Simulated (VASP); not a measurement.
# CdF2 in VASP: a series of runs

The runs below take CdF2 through single point, with PBE.

Program: VASP 6.6.1. These are calculated values, not measurements. Logs are shortened: lines on timing, memory, paths and dates and some standing lists are left out, and cuts for length are marked.

## Step 1: The cell of the first run

The cell holds a slab with vacuum, 12 atoms: a = 3.876 Å, b = 3.876 Å, c = 26.076 Å, α = 90.00°, β = 90.00°, γ = 120.00°.

## Step 2: Single point, PBE

The input, INCAR:

```
SYSTEM = CdF2
PREC = Accurate ; ENCUT = 520
EDIFF = 1E-6 ; ISMEAR = 0
SIGMA = 0.05 ; LREAL = .False.
LASPH = .True. ; NELM = 60
ALGO = Normal ; ISIF = 2
LWAVE = .False. ; LCHARG = .False.
LDIPOL = .True. ; IDIPOL = 3
DIPOL = 0.5 0.5 0.500 ; GGA = PE
NBANDS = 64
```

The input, KPOINTS:

```
Automatic mesh
0
Gamma
  9 9 1
  0 0 0
```

The input, POSCAR:

```
CdF2
1.0
    3.8758283823      0.0000000000      0.0000000000
   -1.9379141912      3.3565658398      0.0000000000
    0.0000000000      0.0000000000     26.0761021784
F Cd
8 4
Direct
    0.0000000000      0.0000000000      0.2876196737
    0.3333333333      0.6666666667      0.3482997669
    0.6666666667      0.3333333333      0.4089798602
    0.0000000000      0.0000000000      0.4696599534
    0.3333333333      0.6666666667      0.5303400466
    0.6666666667      0.3333333333      0.5910201398
    0.0000000000      0.0000000000      0.6517002331
    0.3333333333      0.6666666667      0.7123803263
    0.6666666667      0.3333333333      0.3179597203
    0.3333333333      0.6666666667      0.4393199068
    0.0000000000      0.0000000000      0.5606800932
    0.6666666667      0.3333333333      0.6820402797
```

Potentials or basis: VASP PAW PBE potentials, release 64 (F, Cd).

Launch:

```sh
$ cat potpaw_PBE.64/F/POTCAR potpaw_PBE.64/Cd/POTCAR > POTCAR
$ mpirun -np 1 vasp_std > vasp.out
```

OUTCAR:

```text
SYSTEM = CdF2
   PREC = Accurate
   ENCUT = 520
   EDIFF = 1E-6
   ISMEAR = 0
   LREAL = .False.
   LASPH = .True.
   NELM = 60
   ISIF = 2
   GGA = PE

 ion  position               nearest neighbor table
   1  0.000  0.000  0.288-   9 2.37   9 2.37   9 2.37
   2  0.333  0.667  0.348-   9 2.37   9 2.37   9 2.37  10 2.37
   3  0.667  0.333  0.409-  10 2.37  10 2.37  10 2.37   9 2.37
   4  0.000  0.000  0.470-  11 2.37  10 2.37  10 2.37  10 2.37
   5  0.333  0.667  0.530-  10 2.37  11 2.37  11 2.37  11 2.37
   6  0.667  0.333  0.591-  11 2.37  11 2.37  11 2.37  12 2.37
   7  0.000  0.000  0.652-  12 2.37  12 2.37  12 2.37  11 2.37
   8  0.333  0.667  0.712-  12 2.37  12 2.37  12 2.37
   9  0.667  0.333  0.318-   2 2.37   2 2.37   1 2.37   1 2.37   1 2.37   2 2.37   3 2.37
  10  0.333  0.667  0.439-   5 2.37   3 2.37   3 2.37   4 2.37   4 2.37   4 2.37   3 2.37   2 2.37

  11  0.000  0.000  0.561-   4 2.37   5 2.37   6 2.37   5 2.37   6 2.37   5 2.37   6 2.37   7 2.37

  12  0.667  0.333  0.682-   8 2.37   8 2.37   7 2.37   7 2.37   7 2.37   8 2.37   6 2.37

  LATTYP: Found a hexagonal cell.
 ALAT       =     3.8758283823
 C/A-ratio  =     6.7278784317

  Lattice vectors:

 A1 = (   3.8758283823,   0.0000000000,   0.0000000000)
 A2 = (  -1.9379141912,   3.3565658398,   0.0000000000)
 A3 = (   0.0000000000,   0.0000000000,  26.0761021784)

Analysis of symmetry for initial positions (statically):
=====================================================================
 Subroutine PRICEL returns:
 Original cell was already a primitive cell.

 Routine SETGRP: Setting up the symmetry group for a
 hexagonal supercell.

 Subroutine GETGRP returns: Found 12 space group operations
 (whereof  6 operations were pure point group operations)
 out of a pool of 24 trial point group operations.

The static configuration has the point symmetry C_3v.
 The point group associated with its full space group is D_3d.

Analysis of symmetry for dynamics (positions and initial velocities):
=====================================================================
 Subroutine PRICEL returns:
 Original cell was already a primitive cell.

 Routine SETGRP: Setting up the symmetry group for a
 hexagonal supercell.

 Subroutine GETGRP returns: Found 12 space group operations
 (whereof  6 operations were pure point group operations)
 out of a pool of 24 trial point group operations.
[... 124 lines left out ...]
   ISMEAR =     0;   SIGMA  =   0.05  broadening in eV -4-tet -1-fermi 0-gaus
   EFERMI_NEDOS =   21; number of points for ismear=-14 and -15
   IALGO  =     38    algorithm
   IMIX   =      4    mixing-type and parameters
     AMIX     =   0.40;   BMIX     =  1.00
     AMIX_MAG =   1.60;   BMIX_MAG =  1.00
  volume/ion in A,a.u.               =      28.27       190.77
  Fermi-wavevector in a.u.,A,eV,Ry     =   1.103871  2.086014 16.579135  1.218532
  Thomas-Fermi vector in A             =   2.240336
   LORBIT       =      0    0 simple, 1 ext, 2 COOP (PROOUT), +10 PAW based schemes
   GGA     = PE    functional components
   LHFCALC =     F    Hartree Fock is set to
   AEXX    =    0.0000 exact exchange contribution
   IVDW    =     0    specifies the selected vdW correction
   LEPSILON=     F    determine dielectric tensor
   LRPA    =     F    only Hartree local field effects (RPA)
 non-spin polarized calculation
 Gauss-broadening in eV      SIGMA  =   0.05
  energy-cutoff  :      520.00
  volume of cell :      339.24
 maximum number of plane-waves:      9166
 NGX is ok and might be reduce to    30

 number of electron     103.9999970 magnetization

 dipolmoment           0.000000      0.000000     -0.000000 electrons x Angstroem

 Free energy of the ion-electron system (eV)
  ---------------------------------------------------
  ext. energy  EPLUGINS =         0.00000000
  ---------------------------------------------------
  free energy    TOTEN  =       -43.11373264 eV

  energy without entropy =      -43.11373264  energy(sigma->0) =      -43.11373264

 E-fermi :  -4.8084     XC(G=0):  -5.3610

 val. band max:       -5.0550548261   @ k =   0.2222   0.2222   0.0000
 cond. band min:      -2.0098259833   @ k =   0.0000   0.0000   0.0000
 fundamental gap:      3.0452288428
 Fermi energy:        -4.8084075664

 k-point     1 :       0.0000    0.0000    0.0000
  band No.  band energies     occupation
      1     -25.5030      2.00000
      2     -25.3816      2.00000
      3     -25.2011      2.00000
      4     -25.0326      2.00000
      5     -24.8111      2.00000
      6     -24.6502      2.00000
[... 793 lines left out ...]
     63       6.0339      0.00000
     64       6.2790      0.00000

------------------------ aborting loop because EDIFF is reached ----------------------------------------

 vacuum level on the upper side and lower side of the slab       (xc-potential included)        -0.150        -0.150

  FORCE on cell =-STRESS in cart. coord.  units (eV):
  Direction    XX          YY          ZZ          XY          YZ          ZX
  --------------------------------------------------------------------------------------
  -------------------------------------------------------------------------------------
  Total       -2.8815477     -2.8815477      0.4754659      0.0000000      0.0000000      0.0000000
  in kB      -13.6092444    -13.6092444      2.2455749      0.0000000      0.0000000      0.0000000
  external PRESSURE =      -8.3243047 kB  Pullay stress =       0.0000000 kB

 VOLUME and BASIS-vectors are now :
 -----------------------------------------------------------------------------
  energy-cutoff  :      520.00
  volume of cell :      339.24
      direct lattice vectors                 reciprocal lattice vectors
     3.875828382  0.000000000  0.000000000     0.258009360  0.148961773  0.000000000
    -1.937914191  3.356565840  0.000000000     0.000000000  0.297923547  0.000000000
     0.000000000  0.000000000 26.076102178     0.000000000  0.000000000  0.038349290

 POSITION                                       TOTAL-FORCE (eV/Angst)
 -----------------------------------------------------------------------------------
      0.00000      0.00000      7.50000        -0.000000      0.000000     -0.070817
     -0.00000      2.23771      9.08230         0.000000      0.000000     -0.020717
      1.93791      1.11886     10.66460        -0.000000      0.000000      0.008137
      0.00000      0.00000     12.24690         0.000000     -0.000000      0.001085
     -0.00000      2.23771     13.82920        -0.000000      0.000000     -0.001085
      1.93791      1.11886     15.41150         0.000000     -0.000000     -0.008137
      0.00000      0.00000     16.99380        -0.000000      0.000000      0.020717
     -0.00000      2.23771     18.57610         0.000000     -0.000000      0.070817
      1.93791      1.11886      8.29115        -0.000000     -0.000000      0.005631
     -0.00000      2.23771     11.45575        -0.000000     -0.000000      0.006895
      0.00000      0.00000     14.62035         0.000000     -0.000000     -0.006895
      1.93791      1.11886     17.78495         0.000000      0.000000     -0.005631
 -----------------------------------------------------------------------------------
    total drift:                                0.000000     -0.000000     -0.000000

  FREE ENERGIE OF THE ION-ELECTRON SYSTEM (eV)
  ---------------------------------------------------
  free  energy   TOTEN  =       -43.1137326376 eV

  energy  without entropy=      -43.1137326376  energy(sigma->0) =      -43.11373264

 vacuum level on the upper side and lower side of the slab         3.016         3.016
```

Wall time 4.8 min (1 thread of Intel Xeon 6975P-C (Granite Rapids), shared host); peak memory 0.52 GiB.

What came out:

```
Free energy            : -43.1137 eV
Largest force          : 0.071 eV/Å
Band gap on the k mesh : 3.05 eV (least direct gap 3.36 eV)
```

Forces in eV/Å, atoms in the order of the input:
```
F    0.000  0.000 -0.071
F    0.000  0.000 -0.021
F    0.000  0.000  0.008
F    0.000  0.000  0.001
F    0.000  0.000 -0.001
F    0.000  0.000 -0.008
F    0.000  0.000  0.021
F    0.000  0.000  0.071
Cd   0.000  0.000  0.006
Cd   0.000  0.000  0.007
Cd   0.000  0.000 -0.007
Cd   0.000  0.000 -0.006
```

## Step 3: Single point, PBE

The input, INCAR:

```
PREC = Accurate
ENCUT = 520
EDIFF = 1E-7
ISMEAR = 0
SIGMA = 0.05
LREAL = F
LASPH = T
NELM = 80
ALGO = Normal
ISIF = 2
LWAVE = F
LCHARG = F
LDIPOL = T
IDIPOL = 3
DIPOL = 0.5 0.5 0.500
GGA = PE
NBANDS = 64
```

The input, KPOINTS:

```
regular mesh
0
Gamma
  9 9 1
```

The input, POSCAR:

```
CdF2
1.0
    3.8758283823      0.0000000000      0.0000000000
   -1.9379141912      3.3565658398      0.0000000000
    0.0000000000      0.0000000000     26.0761021784
F Cd
8 4
Direct
    0.0000000000      0.0000000000      0.2871558641
    0.3333333333      0.6666666667      0.3482068711
    0.6666666667      0.3333333333      0.4090167807
    0.0000000000      0.0000000000      0.4696626648
    0.3333333333      0.6666666667      0.5303373345
    0.6666666667      0.3333333333      0.5909832201
    0.0000000000      0.0000000000      0.6517931291
    0.3333333333      0.6666666667      0.7128441359
    0.6666666667      0.3333333333      0.3179959486
    0.3333333333      0.6666666667      0.4393165784
    0.0000000000      0.0000000000      0.5606834211
    0.6666666667      0.3333333333      0.6820040516
```

Potentials or basis: VASP PAW PBE potentials, release 64 (F, Cd).

Launch:

```sh
$ cat potpaw_PBE.64/F/POTCAR potpaw_PBE.64/Cd/POTCAR > POTCAR
$ mpirun -np 1 vasp_std > vasp.out
```

OUTCAR:

```text
PREC = Accurate
   ENCUT = 520
   EDIFF = 1E-7
   ISMEAR = 0
   LREAL = F
   LASPH = T
   NELM = 80
   ISIF = 2
   GGA = PE

 ion  position               nearest neighbor table
   1  0.000  0.000  0.287-   9 2.38   9 2.38   9 2.38
   2  0.333  0.667  0.348-   9 2.37   9 2.37   9 2.37  10 2.38
   3  0.667  0.333  0.409-  10 2.37  10 2.37  10 2.37   9 2.37
   4  0.000  0.000  0.470-  11 2.37  10 2.37  10 2.37  10 2.37
   5  0.333  0.667  0.530-  10 2.37  11 2.37  11 2.37  11 2.37
   6  0.667  0.333  0.591-  11 2.37  11 2.37  11 2.37  12 2.37
   7  0.000  0.000  0.652-  12 2.37  12 2.37  12 2.37  11 2.38
   8  0.333  0.667  0.713-  12 2.38  12 2.38  12 2.38
   9  0.667  0.333  0.318-   2 2.37   2 2.37   2 2.37   3 2.37   1 2.38   1 2.38   1 2.38
  10  0.333  0.667  0.439-   3 2.37   3 2.37   3 2.37   5 2.37   4 2.37   4 2.37   4 2.37   2 2.38

  11  0.000  0.000  0.561-   6 2.37   6 2.37   6 2.37   4 2.37   5 2.37   5 2.37   5 2.37   7 2.38

  12  0.667  0.333  0.682-   7 2.37   7 2.37   7 2.37   6 2.37   8 2.38   8 2.38   8 2.38

  LATTYP: Found a hexagonal cell.
 ALAT       =     3.8758283823
 C/A-ratio  =     6.7278784317

  Lattice vectors:

 A1 = (   3.8758283823,   0.0000000000,   0.0000000000)
 A2 = (  -1.9379141912,   3.3565658398,   0.0000000000)
 A3 = (   0.0000000000,   0.0000000000,  26.0761021784)

Analysis of symmetry for initial positions (statically):
=====================================================================
 Subroutine PRICEL returns:
 Original cell was already a primitive cell.

 Routine SETGRP: Setting up the symmetry group for a
 hexagonal supercell.

 Subroutine GETGRP returns: Found 12 space group operations
 (whereof  6 operations were pure point group operations)
 out of a pool of 24 trial point group operations.

The static configuration has the point symmetry C_3v.
 The point group associated with its full space group is D_3d.

Analysis of symmetry for dynamics (positions and initial velocities):
=====================================================================
 Subroutine PRICEL returns:
 Original cell was already a primitive cell.

 Routine SETGRP: Setting up the symmetry group for a
 hexagonal supercell.

 Subroutine GETGRP returns: Found 12 space group operations
 (whereof  6 operations were pure point group operations)
 out of a pool of 24 trial point group operations.

The dynamic configuration has the point symmetry C_3v.
 The point group associated with its full space group is D_3d.

 Subroutine INISYM returns: Found 12 space group operations
 (whereof  6 operations are pure point group operations),
 and found     1 'primitive' translations

----------------------------------------------------------------------------------------

                                     Primitive cell

  volume of cell :     339.2364

  direct lattice vectors                    reciprocal lattice vectors
     3.875828382  0.000000000  0.000000000     0.258009360  0.148961773  0.000000000
    -1.937914191  3.356565840  0.000000000     0.000000000  0.297923547  0.000000000
     0.000000000  0.000000000 26.076102178     0.000000000  0.000000000  0.038349290

  length of vectors
     3.875828382  3.875828382 26.076102178     0.297923547  0.297923547  0.038349290

  position of ions in fractional coordinates (direct lattice)
[... 76 lines left out ...]
 SYSTEM =  unknown system
   PREC   = accura    normal or accurate (medium, high low for compatibility)
   ISTART =      0    job   : 0-new  1-cont  2-samecut
   ICHARG =      2    charge: 1-file 2-atom 10-const
   ISPIN  =      1    spin polarized calculation?
   LNONCOLLINEAR =      F non collinear calculations
   LSORBIT =      F    spin-orbit coupling
   LASPH  =      T    aspherical Exc in radial PAW
   ENCUT  =  520.0 eV  38.22 Ry    6.18 a.u.   7.21  7.21 48.48*2*pi/ulx,y,z
   NELM   =     80;   NELMIN=  2; NELMDL= -5     # of ELM steps
   EDIFF  = 0.1E-06   stopping-criterion for ELM
   LREAL  =      F    real-space projection
   EDIFFG = 0.1E-05   stopping-criterion for IOM
   NSW    =      0    number of steps for IOM
   IBRION =     -1    ionic relax: 0-MD 1-quasi-New 2-CG
   NFREE  =      0    steps in history (QN), initial steepest desc. (CG)
   ISIF   =      2    stress and relaxation
   ISYM   =      2    0-nonsym 1-usesym 2-fastsym
   POTIM  = 0.5000    time-step for ionic-motion
   TEBEG  =    0.0;   TEEND  =   0.0 temperature during run
   PSTRESS=    0.0 pullay stress
   NELECT =     104.0000    total number of electrons
   NUPDOWN=      -1.0000    fix difference up-down
   EMIN   =  10.00;   EMAX   =-10.00  energy-range for DOS
   EFERMI =   0.00;   METHOD = LEGACY
   ISMEAR =     0;   SIGMA  =   0.05  broadening in eV -4-tet -1-fermi 0-gaus
   EFERMI_NEDOS =   21; number of points for ismear=-14 and -15
   IALGO  =     38    algorithm
   IMIX   =      4    mixing-type and parameters
     AMIX     =   0.40;   BMIX     =  1.00
     AMIX_MAG =   1.60;   BMIX_MAG =  1.00
  volume/ion in A,a.u.               =      28.27       190.77
  Fermi-wavevector in a.u.,A,eV,Ry     =   1.103871  2.086014 16.579135  1.218532
  Thomas-Fermi vector in A             =   2.240336
   LORBIT       =      0    0 simple, 1 ext, 2 COOP (PROOUT), +10 PAW based schemes
   GGA     = PE    functional components
   LHFCALC =     F    Hartree Fock is set to
   AEXX    =    0.0000 exact exchange contribution
   IVDW    =     0    specifies the selected vdW correction
   LEPSILON=     F    determine dielectric tensor
   LRPA    =     F    only Hartree local field effects (RPA)
 non-spin polarized calculation
 Gauss-broadening in eV      SIGMA  =   0.05
  energy-cutoff  :      520.00
  volume of cell :      339.24
 maximum number of plane-waves:      9166
 NGX is ok and might be reduce to    30

 number of electron     103.9999997 magnetization

 dipolmoment           0.000000      0.000000      0.000000 electrons x Angstroem

 Free energy of the ion-electron system (eV)
  ---------------------------------------------------
  ext. energy  EPLUGINS =         0.00000000
  ---------------------------------------------------
  free energy    TOTEN  =       -43.11490609 eV

  energy without entropy =      -43.11490609  energy(sigma->0) =      -43.11490609

 E-fermi :  -4.8458     XC(G=0):  -5.3607

 val. band max:       -5.0955404343   @ k =   0.2222   0.2222   0.0000
 cond. band min:      -2.0454753729   @ k =   0.0000   0.0000   0.0000
 fundamental gap:      3.0500650614
 Fermi energy:        -4.8458248284

 k-point     1 :       0.0000    0.0000    0.0000
  band No.  band energies     occupation
      1     -25.5497      2.00000
      2     -25.4248      2.00000
      3     -25.2400      2.00000
      4     -25.0730      2.00000
      5     -24.8545      2.00000
      6     -24.6945      2.00000
[... 793 lines left out ...]
     63       6.0186      0.00000
     64       6.2577      0.00000

------------------------ aborting loop because EDIFF is reached ----------------------------------------

 vacuum level on the upper side and lower side of the slab       (xc-potential included)        -0.085        -0.085

  FORCE on cell =-STRESS in cart. coord.  units (eV):
  Direction    XX          YY          ZZ          XY          YZ          ZX
  --------------------------------------------------------------------------------------
  -------------------------------------------------------------------------------------
  Total       -2.9747604     -2.9747604      0.3996010      0.0000000      0.0000000      0.0000000
  in kB      -14.0494779    -14.0494779      1.8872730      0.0000000      0.0000000      0.0000000
  external PRESSURE =      -8.7372276 kB  Pullay stress =       0.0000000 kB

 VOLUME and BASIS-vectors are now :
 -----------------------------------------------------------------------------
  energy-cutoff  :      520.00
  volume of cell :      339.24
      direct lattice vectors                 reciprocal lattice vectors
     3.875828382  0.000000000  0.000000000     0.258009360  0.148961773  0.000000000
    -1.937914191  3.356565840  0.000000000     0.000000000  0.297923547  0.000000000
     0.000000000  0.000000000 26.076102178     0.000000000  0.000000000  0.038349290

 POSITION                                       TOTAL-FORCE (eV/Angst)
 -----------------------------------------------------------------------------------
      0.00000      0.00000      7.48791        -0.000000      0.000000     -0.023185
     -0.00000      2.23771      9.07988        -0.000000     -0.000000     -0.005064
      1.93791      1.11886     10.66556        -0.000000      0.000000      0.005752
      0.00000      0.00000     12.24697        -0.000000      0.000000      0.000717
     -0.00000      2.23771     13.82913        -0.000000     -0.000000     -0.000717
      1.93791      1.11886     15.41054         0.000000     -0.000000     -0.005752
      0.00000      0.00000     16.99622         0.000000     -0.000000      0.005064
     -0.00000      2.23771     18.58820         0.000000     -0.000000      0.023185
      1.93791      1.11886      8.29209        -0.000000      0.000000     -0.050696
     -0.00000      2.23771     11.45566         0.000000      0.000000      0.004637
      0.00000      0.00000     14.62044        -0.000000     -0.000000     -0.004637
      1.93791      1.11886     17.78401         0.000000     -0.000000      0.050696
 -----------------------------------------------------------------------------------
    total drift:                                0.000000     -0.000000     -0.000012

  FREE ENERGIE OF THE ION-ELECTRON SYSTEM (eV)
  ---------------------------------------------------
  free  energy   TOTEN  =       -43.1149060871 eV

  energy  without entropy=      -43.1149060871  energy(sigma->0) =      -43.11490609

 vacuum level on the upper side and lower side of the slab         3.112         3.112
```

Wall time 5 min (1 thread of Intel Xeon 6975P-C (Granite Rapids), shared host); peak memory 0.54 GiB.

What came out:

- Free energy: -43.1149 eV
- Largest force: 0.051 eV/Å
- Band gap on the k mesh: 3.05 eV (least direct gap 3.34 eV)

Forces on the atoms (eV/Å):
```
F    0.000  0.000 -0.023
F    0.000  0.000 -0.005
F    0.000  0.000  0.006
F    0.000  0.000  0.001
F    0.000  0.000 -0.001
F    0.000  0.000 -0.006
F    0.000  0.000  0.005
F    0.000  0.000  0.023
Cd   0.000  0.000 -0.051
Cd   0.000  0.000  0.005
Cd   0.000  0.000 -0.005
Cd   0.000  0.000  0.051
```
